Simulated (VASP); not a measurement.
# Cs (Im-3m) in VASP: single point with PBE

Aim: the single point of Cs with PBE.

Program: VASP 6.6.1. These are calculated values, not measurements. Logs are shortened: lines on timing, memory, paths and dates and some standing lists are left out, and cuts for length are marked.

## Step 1: The cell of the first run

The structure is cubic, space group Im-3m (No. 229). The conventional cell has a = 6.172 Å, b = 6.172 Å, c = 6.172 Å, α = 90.00°, β = 90.00°, γ = 90.00°.

## Step 2: Single point, PBE (117.58 Å³/atom)

The input, INCAR:

```
SYSTEM = Cs
PREC     = Accurate       ! precision mode
ENCUT    = 500            ! plane-wave cutoff, eV
EDIFF    = 1E-6           ! SCF threshold, eV
ISMEAR   = -1             ! smearing method
SIGMA    = 0.03           ! smearing width, eV
LREAL    = .FALSE.        ! projectors in reciprocal space
LASPH    = .TRUE.         ! aspherical terms in the spheres
NELM     = 120            ! most SCF steps
ALGO     = Normal         ! electronic algorithm
ISIF     = 2              ! what is computed and relaxed
LWAVE    = .FALSE.        ! write WAVECAR
LCHARG   = .FALSE.        ! write CHGCAR
GGA      = PE             ! functional
NBANDS   = 10             ! bands
GGA_COMPAT= .FALSE.
```

The input, KPOINTS:

```
Automatic mesh
0
G
  9 9 9
  0 0 0
```

The input, POSCAR:

```
Cs
1.0
   -3.0861833234      3.0861833234      3.0861833234
    3.0861833234     -3.0861833234      3.0861833234
    3.0861833234      3.0861833234     -3.0861833234
Cs
1
Direct
    0.0000000000      0.0000000000      0.0000000000
```

Potentials or basis: VASP PAW PBE potentials, release 64 (Cs_sv).

Started as:

```console
> cat potpaw_PBE.64/Cs_sv/POTCAR > POTCAR
> mpirun -np 1 vasp_std > vasp.out
```

OUTCAR:

```text
SYSTEM = Cs
   PREC = Accurate
   ENCUT = 500
   EDIFF = 1E-6
   ISMEAR = -1
   LREAL = .FALSE.
   LASPH = .TRUE.
   NELM = 120
   ISIF = 2
   GGA = PE

 ion  position               nearest neighbor table
   1  0.000  0.000  0.000-

  LATTYP: Found a body centered cubic cell.
 ALAT       =     6.1723666468

  Lattice vectors:

 A1 = (  -3.0861833234,   3.0861833234,   3.0861833234)
 A2 = (   3.0861833234,  -3.0861833234,   3.0861833234)
 A3 = (   3.0861833234,   3.0861833234,  -3.0861833234)

Analysis of symmetry for initial positions (statically):
=====================================================================
 Subroutine PRICEL returns:
 Original cell was already a primitive cell.

 Routine SETGRP: Setting up the symmetry group for a
 body centered cubic supercell.

 Subroutine GETGRP returns: Found 48 space group operations
 (whereof 48 operations were pure point group operations)
 out of a pool of 48 trial point group operations.

The static configuration has the point symmetry O_h .

Analysis of symmetry for dynamics (positions and initial velocities):
=====================================================================
 Subroutine PRICEL returns:
 Original cell was already a primitive cell.

 Routine SETGRP: Setting up the symmetry group for a
 body centered cubic supercell.

 Subroutine GETGRP returns: Found 48 space group operations
 (whereof 48 operations were pure point group operations)
 out of a pool of 48 trial point group operations.

The dynamic configuration has the point symmetry O_h .

 Subroutine INISYM returns: Found 48 space group operations
 (whereof 48 operations are pure point group operations),
 and found     1 'primitive' translations

----------------------------------------------------------------------------------------

                                     Primitive cell

  volume of cell :     117.5778

  direct lattice vectors                    reciprocal lattice vectors
    -3.086183323  3.086183323  3.086183323     0.000000000  0.162012411  0.162012411
     3.086183323 -3.086183323  3.086183323     0.162012411  0.000000000  0.162012411
     3.086183323  3.086183323 -3.086183323     0.162012411  0.162012411  0.000000000

  length of vectors
     5.345426318  5.345426318  5.345426318     0.229120148  0.229120148  0.229120148

  position of ions in fractional coordinates (direct lattice)
     0.000000000  0.000000000  0.000000000

  ion indices of the primitive-cell ions
   primitive index   ion index
                 1           1

----------------------------------------------------------------------------------------

 KPOINTS: Automatic mesh

Automatic generation of k-mesh.
 Grid dimensions read from file:
 generate k-points for:    9    9    9

 Generating k-lattice:

  Cartesian coordinates                     Fractional coordinates (reciprocal lattice)
     0.000000000  0.018001379  0.018001379     0.111111111  0.000000000  0.000000000
     0.018001379  0.000000000  0.018001379     0.000000000  0.111111111  0.000000000
     0.018001379  0.018001379  0.000000000     0.000000000  0.000000000  0.111111111

  Length of vectors
     0.025457794  0.025457794  0.025457794

  Shift w.r.t. Gamma in fractional coordinates (k-lattice)
     0.000000000  0.000000000  0.000000000

 Subroutine IBZKPT returns following result:
 ===========================================

 Found     35 irreducible k-points:

 Following reciprocal coordinates:
            Coordinates               Weight
  0.000000  0.000000  0.000000      1.000000
  0.111111  0.000000  0.000000     12.000000
  0.222222  0.000000  0.000000     12.000000
  0.333333  0.000000  0.000000     12.000000
  0.444444  0.000000  0.000000     12.000000
  0.111111  0.111111  0.000000     24.000000
[... 16 lines left out ...]
 -0.333333  0.444444  0.111111     48.000000
 -0.444444 -0.444444  0.111111     24.000000
 [... further k-points ...]
   k-points           NKPTS =     35   k-points in BZ     NKDIM =     35   number of bands    NBANDS=     10
   number of dos      NEDOS =    301   number of ions     NIONS =      1
   total plane-waves  NPLWV =  64000
   dimension x,y,z NGX =    40 NGY =   40 NGZ =   40
   dimension x,y,z NGXF=    80 NGYF=   80 NGZF=   80
   ions per type =               1
   NGX,Y,Z   is equivalent  to a cutoff of  12.44, 12.44, 12.44 a.u.
   NGXF,Y,Z  is equivalent  to a cutoff of  24.88, 24.88, 24.88 a.u.
 SYSTEM =  Cs
   PREC   = accura    normal or accurate (medium, high low for compatibility)
   ISTART =      0    job   : 0-new  1-cont  2-samecut
   ICHARG =      2    charge: 1-file 2-atom 10-const
   ISPIN  =      1    spin polarized calculation?
   LNONCOLLINEAR =      F non collinear calculations
   LSORBIT =      F    spin-orbit coupling
   LASPH  =      T    aspherical Exc in radial PAW
   ENCUT  =  500.0 eV  36.75 Ry    6.06 a.u.   9.75  9.75  9.75*2*pi/ulx,y,z
   NELM   =    120;   NELMIN=  2; NELMDL= -5     # of ELM steps
   EDIFF  = 0.1E-05   stopping-criterion for ELM
   LREAL  =      F    real-space projection
   EDIFFG = 0.1E-04   stopping-criterion for IOM
   NSW    =      0    number of steps for IOM
   IBRION =     -1    ionic relax: 0-MD 1-quasi-New 2-CG
   NFREE  =      0    steps in history (QN), initial steepest desc. (CG)
   ISIF   =      2    stress and relaxation
   ISYM   =      2    0-nonsym 1-usesym 2-fastsym
   POTIM  = 0.5000    time-step for ionic-motion
   TEBEG  =    0.0;   TEEND  =   0.0 temperature during run
   PSTRESS=    0.0 pullay stress
   NELECT =       9.0000    total number of electrons
   NUPDOWN=      -1.0000    fix difference up-down
   EMIN   =  10.00;   EMAX   =-10.00  energy-range for DOS
   EFERMI =   0.00;   METHOD = LEGACY
   ISMEAR =    -1;   SIGMA  =   0.03  broadening in eV -4-tet -1-fermi 0-gaus
   EFERMI_NEDOS =   21; number of points for ismear=-14 and -15
   IALGO  =     38    algorithm
   IMIX   =      4    mixing-type and parameters
     AMIX     =   0.40;   BMIX     =  1.00
     AMIX_MAG =   1.60;   BMIX_MAG =  1.00
  volume/ion in A,a.u.               =     117.58       793.45
  Fermi-wavevector in a.u.,A,eV,Ry     =   0.695100  1.313549  6.573845  0.483164
  Thomas-Fermi vector in A             =   1.777778
   LORBIT       =      0    0 simple, 1 ext, 2 COOP (PROOUT), +10 PAW based schemes
   GGA     = PE    functional components
   LHFCALC =     F    Hartree Fock is set to
   AEXX    =    0.0000 exact exchange contribution
   IVDW    =     0    specifies the selected vdW correction
   LEPSILON=     F    determine dielectric tensor
   LRPA    =     F    only Hartree local field effects (RPA)
 non-spin polarized calculation
  energy-cutoff  :      500.00
  volume of cell :      117.58
 maximum number of plane-waves:      3043
   NGX = 19   NGY = 19   NGZ = 19

 number of electron       9.0000002 magnetization

 Free energy of the ion-electron system (eV)
  ---------------------------------------------------
  ext. energy  EPLUGINS =         0.00000000
  ---------------------------------------------------
  free energy    TOTEN  =        -0.85413788 eV

  energy without entropy =       -0.85023855  energy(sigma->0) =       -0.85218821

 E-fermi :   0.4008     XC(G=0):  -5.3523

 val. band max:        0.3870790935   @ k =  -0.3333   0.4444   0.1111
 cond. band min:       0.4580022901   @ k =  -0.4444   0.4444   0.1111
 fundamental gap:      0.0709231966
 Fermi energy:         0.4007899218

 k-point     1 :       0.0000    0.0000    0.0000
  band No.  band energies     occupation
      1     -23.4727      2.00000
      2     -10.2190      2.00000
      3     -10.2190      2.00000
      4     -10.2190      2.00000
      5      -1.2570      2.00000
      6       2.8781      0.00000
      7       2.8781      0.00000
      8       2.8781      0.00000
      9       3.7188      0.00000
     10       3.7188      0.00000

 k-point     2 :       0.1111    0.0000    0.0000
  band No.  band energies     occupation
      1     -23.4720      2.00000
      2     -10.2343      2.00000
      3     -10.2240      2.00000
      4     -10.2190      2.00000
      5      -1.1240      2.00000
      6       2.7373      0.00000
      7       2.7405      0.00000
      8       3.0112      0.00000
      9       3.5355      0.00000
     10       3.6967      0.00000

 k-point     3 :       0.2222    0.0000    0.0000
  band No.  band energies     occupation
      1     -23.4702      2.00000
      2     -10.2726      2.00000
      3     -10.2366      2.00000
      4     -10.2190      2.00000
      5      -0.7477      2.00000
      6       2.2622      0.00000
      7       2.4528      0.00000
      8       3.4030      0.00000
      9       3.5380      0.00000
     10       3.7003      0.00000

 k-point     4 :       0.3333    0.0000    0.0000
  band No.  band energies     occupation
      1     -23.4682      2.00000
      2     -10.3151      2.00000
      3     -10.2509      2.00000
      4     -10.2190      2.00000
      5      -0.2024      2.00000
      6       1.7411      0.00000
      7       2.2015      0.00000
      8       3.6471      0.00000
      9       3.8246      0.00000
     10       4.0301      0.00000

 k-point     5 :       0.4444    0.0000    0.0000
  band No.  band energies     occupation
      1     -23.4668      2.00000
      2     -10.3422      2.00000
      3     -10.2601      2.00000
      4     -10.2191      2.00000
      5       0.3333      1.80952
      6       1.3326      0.00000
      7       2.0627      0.00000
      8       3.5794      0.00000
      9       4.0781      0.00000
     10       4.8148      0.00000

 k-point     6 :       0.1111    0.1111    0.0000
  band No.  band energies     occupation
      1     -23.4707      2.00000
      2     -10.2607      2.00000
      3     -10.2296      2.00000
      4     -10.2227      2.00000
      5      -0.8685      2.00000
      6       2.4395      0.00000
      7       2.5101      0.00000
      8       3.2730      0.00000
      9       3.3886      0.00000
     10       3.8155      0.00000
[... 183 lines left out ...]
 k-point    21 :      -0.2222    0.3333    0.1111
  band No.  band energies     occupation
      1     -23.4677      2.00000
      2     -10.2984      2.00000
      3     -10.2571      2.00000
      4     -10.2385      2.00000
      5      -0.1765      2.00000
      6       1.9091      0.00000
      7       2.3515      0.00000
      8       2.9594      0.00000
      9       3.7253      0.00000
     10       4.0384      0.00000

 k-point    22 :      -0.4444    0.4444    0.1111
  band No.  band energies     occupation
      1     -23.4663      2.00000
      2     -10.3382      2.00000
      3     -10.2658      2.00000
      4     -10.2300      2.00000
      5       0.4580      0.25862
      6       1.3179      0.00000
      7       2.1709      0.00000
      8       3.0508      0.00000
      9       4.0402      0.00000
     10       4.7792      0.00000

 k-point    23 :      -0.3333    0.4444    0.1111
  band No.  band energies     occupation
      1     -23.4662      2.00000
      2     -10.3234      2.00000
      3     -10.2734      2.00000
      4     -10.2394      2.00000
      5       0.3871      1.22462
      6       1.5041      0.00000
      7       2.1260      0.00000
      8       3.0628      0.00000
      9       3.7557      0.00000
     10       4.4235      0.00000

 k-point    24 :      -0.4444   -0.4444    0.1111
  band No.  band energies     occupation
      1     -23.4655      2.00000
      2     -10.3333      2.00000
      3     -10.2802      2.00000
      4     -10.2392      2.00000
      5       0.8043      0.00000
      6       1.2020      0.00000
      7       2.0082      0.00000
      8       2.9972      0.00000
      9       3.9513      0.00000
     10       4.6509      0.00000

 [... further k-points ...]
[... 5 lines left out ...]
  --------------------------------------------------------------------------------------
  -------------------------------------------------------------------------------------
  Total       -0.0136668     -0.0136668     -0.0136668     -0.0000000      0.0000000      0.0000000
  in kB       -0.1862312     -0.1862312     -0.1862312     -0.0000000      0.0000000      0.0000000
  external PRESSURE =      -0.1862312 kB  Pullay stress =       0.0000000 kB

 VOLUME and BASIS-vectors are now :
 -----------------------------------------------------------------------------
  energy-cutoff  :      500.00
  volume of cell :      117.58
      direct lattice vectors                 reciprocal lattice vectors
    -3.086183323  3.086183323  3.086183323     0.000000000  0.162012411  0.162012411
     3.086183323 -3.086183323  3.086183323     0.162012411  0.000000000  0.162012411
     3.086183323  3.086183323 -3.086183323     0.162012411  0.162012411  0.000000000

 POSITION                                       TOTAL-FORCE (eV/Angst)
 -----------------------------------------------------------------------------------
      0.00000      0.00000      0.00000        -0.000000      0.000000     -0.000000
 -----------------------------------------------------------------------------------
    total drift:                               -0.000000      0.000000     -0.000000

  FREE ENERGIE OF THE ION-ELECTRON SYSTEM (eV)
  ---------------------------------------------------
  free  energy   TOTEN  =        -0.8541378819 eV

  energy  without entropy=       -0.8502385460  energy(sigma->0) =       -0.85218821
```

Wall time 23 s (1 thread of Intel Xeon 8481C, shared host); peak memory 0.24 GiB.

Results:

- Free energy: -0.8541 eV
- Pressure: 0.0 GPa
- Band gap on the k mesh: zero (an odd number of electrons rules out a gap without spin polarisation)

Levels at points of the mesh, in eV from the Fermi level:
```
           k point  band 1  band 2  band 3  band 4  band 5  band 6  band 7  band 8  band 9  band 10
(0.00, 0.00, 0.00)  -23.87  -10.62  -10.62  -10.62   -1.66    2.48    2.48    2.48    3.32     3.32
```

Caveat: spin-orbit coupling is left out, which moves the levels of the heavy elements.

The gap in the log of VASP goes by the Fermi energy; the results here count the filled bands.